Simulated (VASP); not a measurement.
# Sn (Fm-3m) in VASP: single point with PBEsol

Aim: the single point of Sn with PBEsol.

Everything below comes from runs of VASP 6.6.1. Logs are shortened: lines on timing, memory, paths and dates and some standing lists are left out, and cuts for length are marked.

## 1. The cell of the first run

Symmetry: Fm-3m, No. 225, cubic system. The conventional cell has a = 4.677 Å, b = 4.677 Å, c = 4.677 Å, α = 90.00°, β = 90.00°, γ = 90.00°. Within 4.3 Å of Sn (site symmetry m-3m) lie 12 Sn at 3.31 Å.

This isn't the form of Sn at room conditions, which is tetragonal (white tin).

## 2. Single point, PBEsol

Input file INCAR:

```
  PREC = Accurate
  ENCUT = 520
  EDIFF = 1E-6
  ISMEAR = 0
  SIGMA = 0.1
  LREAL = F
  LASPH = T
  NELM = 80
  ALGO = Normal
  ISIF = 2
  LWAVE = F
  LCHARG = T
  GGA = PS
  LELF = T
  LVHAR = T
  NBANDS = 13
```

Input file KPOINTS:

```
Automatic mesh
0
Gamma
  6 6 6
```

Input file POSCAR:

```
Sn
1.0
    0.0000000000      2.3384240515      2.3384240515
    2.3384240515      0.0000000000      2.3384240515
    2.3384240515      2.3384240515      0.0000000000
Sn
1
Direct
    0.0000000000      0.0000000000      0.0000000000
```

Potentials or basis: VASP PAW PBE potentials, release 64 (Sn_d).

The run is started by

```
$ cat potpaw_PBE.64/Sn_d/POTCAR > POTCAR
$ mpirun -np 1 vasp_std > vasp.out
```

OUTCAR:

```text
PREC = Accurate
   ENCUT = 520
   EDIFF = 1E-6
   ISMEAR = 0
   LREAL = F
   LASPH = T
   NELM = 80
   ISIF = 2
   GGA = PS

 ion  position               nearest neighbor table
   1  0.000  0.000  0.000-

  LATTYP: Found a face centered cubic cell.
 ALAT       =     4.6768481030

  Lattice vectors:

 A1 = (   0.0000000000,   2.3384240515,   2.3384240515)
 A2 = (   2.3384240515,   0.0000000000,   2.3384240515)
 A3 = (   2.3384240515,   2.3384240515,   0.0000000000)

Analysis of symmetry for initial positions (statically):
=====================================================================
 Subroutine PRICEL returns:
 Original cell was already a primitive cell.

 Routine SETGRP: Setting up the symmetry group for a
 face centered cubic supercell.

 Subroutine GETGRP returns: Found 48 space group operations
 (whereof 48 operations were pure point group operations)
 out of a pool of 48 trial point group operations.

The static configuration has the point symmetry O_h .

Analysis of symmetry for dynamics (positions and initial velocities):
=====================================================================
 Subroutine PRICEL returns:
 Original cell was already a primitive cell.

 Routine SETGRP: Setting up the symmetry group for a
 face centered cubic supercell.

 Subroutine GETGRP returns: Found 48 space group operations
 (whereof 48 operations were pure point group operations)
 out of a pool of 48 trial point group operations.

The dynamic configuration has the point symmetry O_h .

 Subroutine INISYM returns: Found 48 space group operations
 (whereof 48 operations are pure point group operations),
 and found     1 'primitive' translations

----------------------------------------------------------------------------------------

                                     Primitive cell

  volume of cell :      25.5741

  direct lattice vectors                    reciprocal lattice vectors
     0.000000000  2.338424052  2.338424052    -0.213819217  0.213819217  0.213819217
     2.338424052  0.000000000  2.338424052     0.213819217 -0.213819217  0.213819217
     2.338424052  2.338424052  0.000000000     0.213819217  0.213819217 -0.213819217

  length of vectors
     3.307031008  3.307031008  3.307031008     0.370345748  0.370345748  0.370345748

  position of ions in fractional coordinates (direct lattice)
     0.000000000  0.000000000  0.000000000

  ion indices of the primitive-cell ions
   primitive index   ion index
                 1           1

----------------------------------------------------------------------------------------

 KPOINTS: Automatic mesh

Automatic generation of k-mesh.
 Grid dimensions read from file:
 generate k-points for:    6    6    6

 Generating k-lattice:

  Cartesian coordinates                     Fractional coordinates (reciprocal lattice)
    -0.035636536  0.035636536  0.035636536     0.166666667  0.000000000  0.000000000
     0.035636536 -0.035636536  0.035636536     0.000000000  0.166666667  0.000000000
     0.035636536  0.035636536 -0.035636536     0.000000000  0.000000000  0.166666667

  Length of vectors
     0.061724291  0.061724291  0.061724291

  Shift w.r.t. Gamma in fractional coordinates (k-lattice)
     0.000000000  0.000000000  0.000000000

 Subroutine IBZKPT returns following result:
 ===========================================

 Found     16 irreducible k-points:

 Following reciprocal coordinates:
            Coordinates               Weight
  0.000000  0.000000  0.000000      1.000000
  0.166667  0.000000  0.000000      8.000000
  0.333333  0.000000  0.000000      8.000000
  0.500000  0.000000  0.000000      4.000000
  0.166667  0.166667  0.000000      6.000000
  0.333333  0.166667  0.000000     24.000000
[... 8 lines left out ...]
 -0.333333  0.333333  0.166667     24.000000
 -0.333333  0.500000  0.166667     12.000000
   k-points           NKPTS =     16   k-points in BZ     NKDIM =     16   number of bands    NBANDS=     13
   number of dos      NEDOS =    301   number of ions     NIONS =      1
   total plane-waves  NPLWV =  21952
   dimension x,y,z NGX =    28 NGY =   28 NGZ =   28
   dimension x,y,z NGXF=    56 NGYF=   56 NGZF=   56
   ions per type =               1
   NGX,Y,Z   is equivalent  to a cutoff of  14.08, 14.08, 14.08 a.u.
   NGXF,Y,Z  is equivalent  to a cutoff of  28.15, 28.15, 28.15 a.u.
 SYSTEM =  unknown system
   PREC   = accura    normal or accurate (medium, high low for compatibility)
   ISTART =      0    job   : 0-new  1-cont  2-samecut
   ICHARG =      2    charge: 1-file 2-atom 10-const
   ISPIN  =      1    spin polarized calculation?
   LNONCOLLINEAR =      F non collinear calculations
   LSORBIT =      F    spin-orbit coupling
   LASPH  =      T    aspherical Exc in radial PAW
   ENCUT  =  520.0 eV  38.22 Ry    6.18 a.u.   6.15  6.15  6.15*2*pi/ulx,y,z
   NELM   =     80;   NELMIN=  2; NELMDL= -5     # of ELM steps
   EDIFF  = 0.1E-05   stopping-criterion for ELM
   LREAL  =      F    real-space projection
   EDIFFG = 0.1E-04   stopping-criterion for IOM
   NSW    =      0    number of steps for IOM
   IBRION =     -1    ionic relax: 0-MD 1-quasi-New 2-CG
   NFREE  =      0    steps in history (QN), initial steepest desc. (CG)
   ISIF   =      2    stress and relaxation
   ISYM   =      2    0-nonsym 1-usesym 2-fastsym
   POTIM  = 0.5000    time-step for ionic-motion
   TEBEG  =    0.0;   TEEND  =   0.0 temperature during run
   PSTRESS=    0.0 pullay stress
   NELECT =      14.0000    total number of electrons
   NUPDOWN=      -1.0000    fix difference up-down
   EMIN   =  10.00;   EMAX   =-10.00  energy-range for DOS
   EFERMI =   0.00;   METHOD = LEGACY
   ISMEAR =     0;   SIGMA  =   0.10  broadening in eV -4-tet -1-fermi 0-gaus
   EFERMI_NEDOS =   21; number of points for ismear=-14 and -15
   IALGO  =     38    algorithm
   IMIX   =      4    mixing-type and parameters
     AMIX     =   0.40;   BMIX     =  1.00
     AMIX_MAG =   1.60;   BMIX_MAG =  1.00
  volume/ion in A,a.u.               =      25.57       172.58
  Fermi-wavevector in a.u.,A,eV,Ry     =   1.339217  2.530753 24.402073  1.793502
  Thomas-Fermi vector in A             =   2.467626
   LORBIT       =      0    0 simple, 1 ext, 2 COOP (PROOUT), +10 PAW based schemes
   GGA     = PS    functional components
   LHFCALC =     F    Hartree Fock is set to
   AEXX    =    0.0000 exact exchange contribution
   IVDW    =     0    specifies the selected vdW correction
   LEPSILON=     F    determine dielectric tensor
   LRPA    =     F    only Hartree local field effects (RPA)
 non-spin polarized calculation
 Gauss-broadening in eV      SIGMA  =   0.10
  energy-cutoff  :      520.00
  volume of cell :       25.57
 maximum number of plane-waves:       701
 NGX is ok and might be reduce to    28
   NGX = 13   NGY = 13   NGZ = 13

 number of electron      13.9999999 magnetization

 Free energy of the ion-electron system (eV)
  ---------------------------------------------------
  ext. energy  EPLUGINS =         0.00000000
  ---------------------------------------------------
  free energy    TOTEN  =        -4.08973375 eV

  energy without entropy =       -4.07742029  energy(sigma->0) =       -4.08357702

 E-fermi :   8.7863     XC(G=0): -10.7870

 val. band max:        8.7559942383   @ k =   0.5000   0.3333   0.0000
 cond. band min:       8.8950702785   @ k =  -0.3333   0.5000   0.1667
 fundamental gap:      0.1390760403
 Fermi energy:         8.7863466317

 k-point     1 :       0.0000    0.0000    0.0000
  band No.  band energies     occupation
      1     -12.7206      2.00000
      2     -12.7206      2.00000
      3     -12.7206      2.00000
      4     -12.6246      2.00000
      5     -12.6246      2.00000
      6      -2.8668      2.00000
      7      16.9431      0.00000
      8      16.9431      0.00000
      9      16.9431      0.00000
     10      19.4249      0.00000
     11      20.9826      0.00000
     12      20.9826      0.00000
     13      20.9826      0.00000

 k-point     2 :       0.1667    0.0000    0.0000
  band No.  band energies     occupation
      1     -12.7199      2.00000
      2     -12.7000      2.00000
      3     -12.7000      2.00000
      4     -12.6201      2.00000
      5     -12.6201      2.00000
      6      -2.2629      2.00000
      7      12.5561      0.00000
      8      16.1780      0.00000
      9      16.1780      0.00000
     10      18.7091      0.00000
     11      22.1161      0.00000
     12      22.1161      0.00000
     13      22.5706      0.00000

 k-point     3 :       0.3333    0.0000    0.0000
  band No.  band energies     occupation
      1     -12.7221      2.00000
      2     -12.7019      2.00000
      3     -12.7019      2.00000
      4     -12.5672      2.00000
      5     -12.5672      2.00000
      6      -0.4528      2.00000
      7       7.2625      2.00000
      8      15.2347      0.00000
      9      15.2347      0.00000
     10      18.5797      0.00000
     11      20.4305      0.00000
     12      20.4305      0.00000
     13      20.5551      0.00000
[... 177 lines left out ...]
 k-point    15 :      -0.3333    0.3333    0.1667
  band No.  band energies     occupation
      1     -12.7193      2.00000
      2     -12.6885      2.00000
      3     -12.6270      2.00000
      4     -12.6024      2.00000
      5     -12.5296      2.00000
      6       3.2459      2.00000
      7       5.4363      2.00000
      8       8.7537      1.35566
      9      10.4624      0.00000
     10      18.6278      0.00000
     11      20.6229      0.00000
     12      23.8143      0.00000
     13      24.3996      0.00000

 k-point    16 :      -0.3333    0.5000    0.1667
  band No.  band energies     occupation
      1     -12.7538      2.00000
      2     -12.7235      2.00000
      3     -12.5923      2.00000
      4     -12.5731      2.00000
      5     -12.5070      2.00000
      6       4.2061      2.00000
      7       5.7435      2.00000
      8       8.2539      2.00000
      9       8.8951      0.12415
     10      18.1896      0.00000
     11      18.4556      0.00000
     12      24.6059      0.00000
     13      25.4419      0.00000

------------------------ aborting loop because EDIFF is reached ----------------------------------------

  FORCE on cell =-STRESS in cart. coord.  units (eV):
  Direction    XX          YY          ZZ          XY          YZ          ZX
  --------------------------------------------------------------------------------------
  -------------------------------------------------------------------------------------
  Total        0.5522250      0.5522250      0.5522250     -0.0000000     -0.0000000      0.0000000
  in kB       34.5960782     34.5960782     34.5960782     -0.0000000     -0.0000000      0.0000000
  external PRESSURE =      34.5960782 kB  Pullay stress =       0.0000000 kB

 VOLUME and BASIS-vectors are now :
 -----------------------------------------------------------------------------
  energy-cutoff  :      520.00
  volume of cell :       25.57
      direct lattice vectors                 reciprocal lattice vectors
     0.000000000  2.338424052  2.338424052    -0.213819217  0.213819217  0.213819217
     2.338424052  0.000000000  2.338424052     0.213819217 -0.213819217  0.213819217
     2.338424052  2.338424052  0.000000000     0.213819217  0.213819217 -0.213819217

 POSITION                                       TOTAL-FORCE (eV/Angst)
 -----------------------------------------------------------------------------------
      0.00000      0.00000      0.00000         0.000000      0.000000      0.000000
 -----------------------------------------------------------------------------------
    total drift:                               -0.000000     -0.000000     -0.000000

  FREE ENERGIE OF THE ION-ELECTRON SYSTEM (eV)
  ---------------------------------------------------
  free  energy   TOTEN  =        -4.0897337457 eV

  energy  without entropy=       -4.0774202893  energy(sigma->0) =       -4.08357702
```

Run time: 11 s. Hardware: 1 thread of Intel Xeon 8259CL, shared host; peak memory 0.15 GiB.

Results:

```
Free energy            : -4.0897 eV
Pressure               : 3.5 GPa
Band gap on the k mesh : zero (bands 7 and 8 overlap by 10.30 eV)
```

Levels at points of the mesh, in eV from the Fermi level:
| k point | band 5 | band 6 | band 7 | band 8 | band 9 | band 10 |
| --- | --- | --- | --- | --- | --- | --- |
| (0.00, 0.00, 0.00) | -21.41 | -11.65 | 8.16 | 8.16 | 8.16 | 10.64 |
| (0.50, 0.00, 0.00) | -21.32 | -6.95 | -5.02 | 6.10 | 6.10 | 9.99 |
| (0.50, 0.50, 0.00) | -21.29 | -4.87 | -3.95 | 2.08 | 2.08 | 5.54 |

Caveat: the k points lie up to 0.39 Å⁻¹ apart, too coarse for converged energies and pressures of a metal; the PAW data sets were made with another functional, which shifts forces and pressure a little; spin-orbit coupling is left out, which moves the levels of the heavy elements.

The gap in the log of VASP goes by the Fermi energy; the results here count the filled bands.